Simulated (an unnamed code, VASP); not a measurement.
Hf3C4 in VASP and in the unnamed code

INCAR

```
PREC = Accurate ; ENCUT = 520
EDIFF = 1E-6 ; ISMEAR = 0
SIGMA = 0.1 ; LREAL = F
LASPH = T ; NELM = 60
ALGO = Fast ; ISIF = 2
LWAVE = F ; LCHARG = F
GGA = PE ; NBANDS = 59
```

File KPOINTS:

```
regular mesh
0
Gamma
  6 6 6
```

Contents of POSCAR:

```
Hf3C4
1.0
   -0.0004670000      4.5897680000     -4.5897870000
    4.6298110000      4.6487330000      0.0594320000
    4.6297630000     -0.0593830000     -4.6487030000
Hf C
6 8
Direct
    0.2505017815      0.7506498380      0.2495596000
    0.2505999174      0.2506161062      0.2495277795
    0.7505487290      0.7505816236      0.2494899533
    0.2505717208      0.7506138594      0.7495409153
    0.2503489249      0.2506943170      0.7496296253
    0.7505141278      0.2505400985      0.7494461453
    0.4759761071      0.5006021503      0.9995233062
    0.4928003588      0.0083707243      0.0071737437
    0.0252282592      0.5006046864      0.9995700373
    0.0081900592      0.9929164829      0.9918524356
    0.4927955887      0.5083427741      0.5071887801
    0.4759620428      0.0006045899      0.4995648343
    0.0081769854      0.4929322328      0.4918516748
    0.0252527777      0.0005978702      0.4995192459
```

Input for the unnamed code:

```yaml
crystal:
  lattice:
    - [-0.000467, 4.589768, -4.589787]
    - [4.629811, 4.648733, 0.059432]
    - [4.629763, -0.059383, -4.648703]
  atoms:
    - { symbol: Hf, position: [0.2505017815, 0.750649838, 0.2495596] }
    - { symbol: Hf, position: [0.2505999174, 0.2506161062, 0.2495277795] }
    - { symbol: Hf, position: [0.750548729, 0.7505816236, 0.2494899533] }
    - { symbol: Hf, position: [0.2505717208, 0.7506138594, 0.7495409153] }
    - { symbol: Hf, position: [0.2503489249, 0.250694317, 0.7496296253] }
    - { symbol: Hf, position: [0.7505141278, 0.2505400985, 0.7494461453] }
    - { symbol: C, position: [0.4759761071, 0.5006021503, 0.9995233062] }
    - { symbol: C, position: [0.4928003588, 0.0083707243, 0.0071737437] }
    - { symbol: C, position: [0.0252282592, 0.5006046864, 0.9995700373] }
    - { symbol: C, position: [0.0081900592, 0.9929164829, 0.9918524356] }
    - { symbol: C, position: [0.4927955887, 0.5083427741, 0.5071887801] }
    - { symbol: C, position: [0.4759620428, 0.0006045899, 0.4995648343] }
    - { symbol: C, position: [0.0081769854, 0.4929322328, 0.4918516748] }
    - { symbol: C, position: [0.0252527777, 0.0005978702, 0.4995192459] }
basis:
  ecutwfc: 420
kpoints:
  mp_grid: { grid: [6, 6, 6] }
hamiltonian:
  xc: pbe
scf:
  occupations: { method: gaussian, width: 0.1 }
  n_extra_bands: 8
output:
  forces: true
  stress: true
  eigenvalues: true
  populations: true
  dos:
    method: { smearing: { sigma: 0.1, scheme: gaussian } }
    projected: true
    de: 0.02
```

Alike in both runs: task single point; functional PBE; k mesh 6 × 6 × 6; occupations gaussian, width 0.1 eV; no spin polarisation.

|  | VASP | unnamed code |
| --- | --- | --- |
| version | VASP 6.6.1 | unnamed code |
| potentials or method | VASP PAW PBE potentials, release 64 (Hf_pv, C) | scalar-relativistic, plane waves, PAW |
| plane-wave cutoff (eV) | 520 | 420 |
| valence electrons in the cell | 92 | 188 |

|  | VASP | unnamed code | unnamed code less VASP |
| --- | --- | --- | --- |
| gap on the k mesh at the Fermi level (eV) | none | none | - |
| pressure (GPa) | -0.2 | -0.1 | +0.12 |
| traceless stress, the component that is largest in VASP (GPa) | 0.33 | 0.33 | -0.004 |
| rms of the force components (eV/Å) | 0.006 | 0.001 | -0.0045 |

Atom by atom the forces differ by 0.006 eV/Å (rms over components). A gap of «none» marks a metal or a gap that the smearing closes. VASP's potentials hold 92 valence electrons a cell and the unnamed code's 188, so a difference there can come from the potentials and not from the codes.

Spin-orbit coupling is off throughout.

Cost of the runs:

- unnamed code: 105 s of wall time on 4 threads of an Arm Neoverse V2, started by `dft run input.yaml --threads 4 --pin off --max-ram 9216MiB --backend cpu --events-out ev --progress --plain --runs-dir out`.

Each time is that of a single run on a host shared with other jobs, which can slow it. A run may also have computed things that aren't shown. The unnamed code was a development build.
